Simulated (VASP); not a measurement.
# Al4Cu2H in VASP: a series of runs

Al4Cu2H is run at these levels: PBE; tasks: single point.

Everything below comes from runs of VASP 6.6.1. Logs are shortened: lines on timing, memory, paths and dates and some standing lists are left out, and cuts for length are marked.

### 1 The cell of the first run

The cell holds a slab with vacuum, 7 atoms: a = 4.089 Å, b = 4.089 Å, c = 20.361 Å, α = 90.00°, β = 90.00°, γ = 60.00°.

### 2 Single point, PBE

The input, INCAR:

```
SYSTEM = Al4Cu2H
ALGO = Normal
DIPOL = 0.5 0.5 0.341
EDIFF = 1E-7
ENCUT = 520
GGA = PE
IDIPOL = 3
ISIF = 2
ISMEAR = 0
LASPH = .TRUE.
LCHARG = .FALSE.
LDIPOL = .TRUE.
LREAL = .FALSE.
LWAVE = .FALSE.
NBANDS = 26
NELM = 60
PREC = Accurate
SIGMA = 0.1
```

The input, KPOINTS:

```
k-points
0
G
  9 9 1
  0 0 0
```

The input, POSCAR:

```
Al4Cu2H
1.0
    4.0889418899      0.0000000000      0.0000000000
    2.0442840433      3.5412354524      0.0000000000
    0.0000000000      0.0000000000     20.3610078836
Al Cu H
4 2 1
Direct
    0.6667174561      0.6667174561      0.1964539291
    0.3334044385      0.3334044385      0.2784404877
    0.0000542489      0.0000542489      0.3605162434
    0.6667259434      0.6667259434      0.4351949537
    0.0000609473      0.0000609473      0.2374472084
    0.3333908767      0.3333908767      0.4027831442
    1.1111703879      1.3333926101      0.4729511733
```

Potentials or basis: VASP PAW PBE potentials, release 64 (Al, Cu, H).

Command:

```bash
$ cat potpaw_PBE.64/Al/POTCAR potpaw_PBE.64/Cu/POTCAR potpaw_PBE.64/H/POTCAR > POTCAR
$ mpirun -np 1 vasp_std > vasp.out
```

OUTCAR:

```text
SYSTEM = Al4Cu2H
   EDIFF = 1E-7
   ENCUT = 520
   GGA = PE
   ISIF = 2
   ISMEAR = 0
   LASPH = .TRUE.
   LREAL = .FALSE.
   NELM = 60
   PREC = Accurate

 ion  position               nearest neighbor table
   1  0.667  0.667  0.196-   5 2.50   5 2.50   5 2.50   2 2.89   2 2.89   2 2.89
   2  0.333  0.333  0.278-   5 2.50   5 2.50   5 2.50   6 2.53   1 2.89   1 2.89   1 2.89   3 2.89
                             3 2.89   3 2.89
   3  0.000  0.000  0.361-   5 2.51   6 2.51   6 2.51   6 2.51   4 2.81   4 2.81   4 2.81   2 2.89
                             2 2.89   2 2.89
   4  0.667  0.667  0.435-   7 1.81   6 2.45   6 2.45   6 2.45   3 2.81   3 2.81   3 2.81
   5  0.000  0.000  0.237-   1 2.50   2 2.50   1 2.50   2 2.50   1 2.50   2 2.50   3 2.51
   6  0.333  0.333  0.403-   7 1.69   4 2.45   4 2.45   4 2.45   3 2.51   3 2.51   3 2.51   2 2.53

   7  0.111  0.333  0.473-   6 1.69   4 1.81

  LATTYP: Found a base centered orthorhombic cell.
 ALAT       =     4.0891287873
 B/A-ratio  =     1.7319452535
 C/A-ratio  =     4.9793021797

  Lattice vectors:

 A1 = (  -2.0442840433,  -3.5412354524,   0.0000000000)
 A2 = (   4.0889418899,   0.0000000000,   0.0000000000)
 A3 = (   0.0000000000,   0.0000000000,  20.3610078836)

Analysis of symmetry for initial positions (statically):
=====================================================================
 Subroutine PRICEL returns:
 Original cell was already a primitive cell.

 Routine SETGRP: Setting up the symmetry group for a
 base centered orthorhombic supercell.

 Subroutine GETGRP returns: Found  1 space group operations
 (whereof  1 operations were pure point group operations)
 out of a pool of  8 trial point group operations.

The static configuration has the point symmetry C_1 .

Analysis of symmetry for dynamics (positions and initial velocities):
=====================================================================
 Subroutine PRICEL returns:
 Original cell was already a primitive cell.

 Routine SETGRP: Setting up the symmetry group for a
 base centered orthorhombic supercell.

 Subroutine GETGRP returns: Found  1 space group operations
 (whereof  1 operations were pure point group operations)
 out of a pool of  8 trial point group operations.

The dynamic configuration has the point symmetry C_1 .

 Subroutine INISYM returns: Found  1 space group operations
 (whereof  1 operations are pure point group operations),
 and found     1 'primitive' translations

----------------------------------------------------------------------------------------

                                     Primitive cell

  volume of cell :     294.8255

  direct lattice vectors                    reciprocal lattice vectors
     4.088941890  0.000000000  0.000000000     0.244562047 -0.141180754  0.000000000
     2.044284043  3.541235452  0.000000000     0.000000000  0.282387323  0.000000000
     0.000000000  0.000000000 20.361007884     0.000000000  0.000000000  0.049113482

  length of vectors
     4.088941890  4.088941890 20.361007884     0.282387323  0.282387323  0.049113482

  position of ions in fractional coordinates (direct lattice)
     0.666717456  0.666717456  0.196453929
     0.333404438  0.333404438  0.278440488
     0.000054249  0.000054249  0.360516243
     0.666725943  0.666725943  0.435194954
     0.000060947  0.000060947  0.237447208
     0.333390877  0.333390877  0.402783144
     0.111170388  0.333392610  0.472951173

  ion indices of the primitive-cell ions
   primitive index   ion index
                 1           1
                 2           2
                 3           3
                 4           4
                 5           5
                 6           6
                 7           7

----------------------------------------------------------------------------------------

 KPOINTS: k-points

Automatic generation of k-mesh.
 Grid dimensions read from file:
 generate k-points for:    9    9    1

 Generating k-lattice:

  Cartesian coordinates                     Fractional coordinates (reciprocal lattice)
     0.027173561 -0.015686750  0.000000000     0.111111111  0.000000000  0.000000000
     0.000000000  0.031376369  0.000000000     0.000000000  0.111111111  0.000000000
     0.000000000  0.000000000  0.049113482     0.000000000  0.000000000  1.000000000

  Length of vectors
     0.031376369  0.031376369  0.049113482

  Shift w.r.t. Gamma in fractional coordinates (k-lattice)
     0.000000000  0.000000000  0.000000000

 Subroutine IBZKPT returns following result:
 ===========================================

 Found     41 irreducible k-points:

 Following reciprocal coordinates:
            Coordinates               Weight
  0.000000  0.000000  0.000000      1.000000
  0.111111 -0.000000  0.000000      2.000000
  0.000000 -0.111111  0.000000      2.000000
  0.222222  0.000000  0.000000      2.000000
  0.000000 -0.222222  0.000000      2.000000
  0.333333  0.000000  0.000000      2.000000
[... 16 lines left out ...]
 -0.111111  0.111111  0.000000      2.000000
  0.222222  0.222222  0.000000      2.000000
 [... further k-points ...]
   k-points           NKPTS =     41   k-points in BZ     NKDIM =     41   number of bands    NBANDS=     26
   number of dos      NEDOS =    301   number of ions     NIONS =      7
   total plane-waves  NPLWV = 144000
   dimension x,y,z NGX =    30 NGY =   30 NGZ =  160
   dimension x,y,z NGXF=    60 NGYF=   60 NGZF=  320
   ions per type =               4   2   1
   NGX,Y,Z   is equivalent  to a cutoff of  12.20, 12.20, 13.06 a.u.
   NGXF,Y,Z  is equivalent  to a cutoff of  24.39, 24.39, 26.13 a.u.
 SYSTEM =  Al4Cu2H
   PREC   = accura    normal or accurate (medium, high low for compatibility)
   ISTART =      0    job   : 0-new  1-cont  2-samecut
   ICHARG =      2    charge: 1-file 2-atom 10-const
   ISPIN  =      1    spin polarized calculation?
   LNONCOLLINEAR =      F non collinear calculations
   LSORBIT =      F    spin-orbit coupling
   LASPH  =      T    aspherical Exc in radial PAW
   ENCUT  =  520.0 eV  38.22 Ry    6.18 a.u.   7.60  7.60 37.86*2*pi/ulx,y,z
   NELM   =     60;   NELMIN=  2; NELMDL= -5     # of ELM steps
   EDIFF  = 0.1E-06   stopping-criterion for ELM
   LREAL  =      F    real-space projection
   EDIFFG = 0.1E-05   stopping-criterion for IOM
   NSW    =      0    number of steps for IOM
   IBRION =     -1    ionic relax: 0-MD 1-quasi-New 2-CG
   NFREE  =      0    steps in history (QN), initial steepest desc. (CG)
   ISIF   =      2    stress and relaxation
   ISYM   =      2    0-nonsym 1-usesym 2-fastsym
   POTIM  = 0.5000    time-step for ionic-motion
   TEBEG  =    0.0;   TEEND  =   0.0 temperature during run
   PSTRESS=    0.0 pullay stress
   NELECT =      35.0000    total number of electrons
   NUPDOWN=      -1.0000    fix difference up-down
   EMIN   =  10.00;   EMAX   =-10.00  energy-range for DOS
   EFERMI =   0.00;   METHOD = LEGACY
   ISMEAR =     0;   SIGMA  =   0.10  broadening in eV -4-tet -1-fermi 0-gaus
   EFERMI_NEDOS =   21; number of points for ismear=-14 and -15
   IALGO  =     38    algorithm
   IMIX   =      4    mixing-type and parameters
     AMIX     =   0.40;   BMIX     =  1.00
     AMIX_MAG =   1.60;   BMIX_MAG =  1.00
  volume/ion in A,a.u.               =      42.12       284.23
  Fermi-wavevector in a.u.,A,eV,Ry     =   0.804592  1.520459  8.807986  0.647369
  Thomas-Fermi vector in A             =   1.912678
   LORBIT       =      0    0 simple, 1 ext, 2 COOP (PROOUT), +10 PAW based schemes
   GGA     = PE    functional components
   LHFCALC =     F    Hartree Fock is set to
   AEXX    =    0.0000 exact exchange contribution
   IVDW    =     0    specifies the selected vdW correction
   LEPSILON=     F    determine dielectric tensor
   LRPA    =     F    only Hartree local field effects (RPA)
 non-spin polarized calculation
 Gauss-broadening in eV      SIGMA  =   0.10
  energy-cutoff  :      520.00
  volume of cell :      294.83
 maximum number of plane-waves:      7989
   NGX = 15   NGY = 15   NGZ = 75

 dipolmoment           0.000000      0.000000      0.003147 electrons x Angstroem

 number of electron      34.9999971 magnetization

 dipolmoment           0.000000      0.000000     -0.019082 electrons x Angstroem

 Free energy of the ion-electron system (eV)
  ---------------------------------------------------
  ext. energy  EPLUGINS =         0.00000000
  ---------------------------------------------------
  free energy    TOTEN  =       -24.68151940 eV

  energy without entropy =      -24.67365702  energy(sigma->0) =      -24.67758821

 E-fermi :  -0.2563     XC(G=0):  -4.3633

 val. band max:       -0.4294522768   @ k =  -0.3333   0.3333   0.0000
 cond. band min:      -0.2419023677   @ k =   0.3333   0.0000   0.0000
 fundamental gap:      0.1875499091
 Fermi energy:        -0.2563477891

 k-point     1 :       0.0000    0.0000    0.0000
  band No.  band energies     occupation
      1     -10.1631      2.00000
      2      -8.6955      2.00000
      3      -6.1633      2.00000
      4      -5.2112      2.00000
      5      -4.9064      2.00000
      6      -4.8772      2.00000
[... 18 lines left out ...]
     25       3.3208      0.00000
     26       3.5608      0.00000

 k-point     2 :       0.1111   -0.0000    0.0000
  band No.  band energies     occupation
      1     -10.0191      2.00000
      2      -8.5552      2.00000
      3      -6.1174      2.00000
      4      -5.1827      2.00000
      5      -4.9186      2.00000
      6      -4.8647      2.00000
[... 18 lines left out ...]
     25       3.9137      0.00000
[... 608 lines left out ...]
     25       4.0795      0.00000
     26       4.3273      0.00000

 k-point    24 :       0.2222    0.2222    0.0000
  band No.  band energies     occupation
      1      -9.6010      2.00000
      2      -8.1597      2.00000
      3      -6.0303      2.00000
      4      -5.1311      2.00000
      5      -5.0389      2.00000
      6      -4.7910      2.00000
[... 18 lines left out ...]
     25       4.1619      0.00000
     26       4.4028      0.00000

 [... further k-points ...]

------------------------ aborting loop because EDIFF is reached ----------------------------------------

 vacuum level on the upper side and lower side of the slab       (xc-potential included)        -0.189         0.008

  FORCE on cell =-STRESS in cart. coord.  units (eV):
  Direction    XX          YY          ZZ          XY          YZ          ZX
  --------------------------------------------------------------------------------------
  -------------------------------------------------------------------------------------
  Total        0.0790620     -0.2624695     -0.6890793      0.1875766      0.2225791      0.9990102
  in kB        0.4296486     -1.4263444     -3.7446804      1.0193519      1.2095671      5.4289454
  external PRESSURE =      -1.5804588 kB  Pullay stress =       0.0000000 kB

 VOLUME and BASIS-vectors are now :
 -----------------------------------------------------------------------------
  energy-cutoff  :      520.00
  volume of cell :      294.83
      direct lattice vectors                 reciprocal lattice vectors
     4.088941890  0.000000000  0.000000000     0.244562047 -0.141180754  0.000000000
     2.044284043  3.541235452  0.000000000     0.000000000  0.282387323  0.000000000
     0.000000000  0.000000000 20.361007884     0.000000000  0.000000000  0.049113482

 POSITION                                       TOTAL-FORCE (eV/Angst)
 -----------------------------------------------------------------------------------
      4.08913      2.36100      4.00000        -0.000883      0.025387      0.505780
      2.04484      1.18066      5.66933        -0.093706      0.020211     -0.140047
      0.00033      0.00019      7.34047        -0.161733     -0.069617     -0.378002
      4.08918      2.36103      8.86101         0.129973     -0.093779     -0.278434
      0.00037      0.00022      4.83466        -0.084944     -0.024574     -0.281337
      2.04476      1.18062      8.20107         0.039166     -0.067387      0.551607
      1.13612      1.18062      9.62976         0.172128      0.209759      0.020431
 -----------------------------------------------------------------------------------
    total drift:                               -0.000043      0.000016     -0.002574

  FREE ENERGIE OF THE ION-ELECTRON SYSTEM (eV)
  ---------------------------------------------------
  free  energy   TOTEN  =       -24.6815193969 eV

  energy  without entropy=      -24.6736570229  energy(sigma->0) =      -24.67758821

 vacuum level on the upper side and lower side of the slab         3.504         3.705
```

Wall time 11 min (1 thread of Intel Xeon Platinum 8488C (Sapphire Rapids), shared host); peak memory 0.54 GiB.

Results:

```yaml
Free_energy: -24.6815 eV
Largest_force: 0.557 eV/Å
Band_gap_on_the_k_mesh: zero (an odd number of electrons rules out a gap without spin polarisation)
```

Forces on the atoms (eV/Å):
```
Al  -0.001  0.025  0.506
Al  -0.094  0.020 -0.140
Al  -0.162 -0.070 -0.378
Al   0.130 -0.094 -0.278
Cu  -0.085 -0.025 -0.281
Cu   0.039 -0.067  0.552
H    0.172  0.210  0.020
```

Levels at points of the mesh, in eV from the Fermi level:
```
           k point  band 16  band 17  band 18  band 19  band 20  band 21
(0.00, 0.00, 0.00)     1.09     1.28     1.77     2.17     2.88     3.20
```

(Continued in part 2 of 2.)

The gap in the log of VASP goes by the Fermi energy; the results here count the filled bands.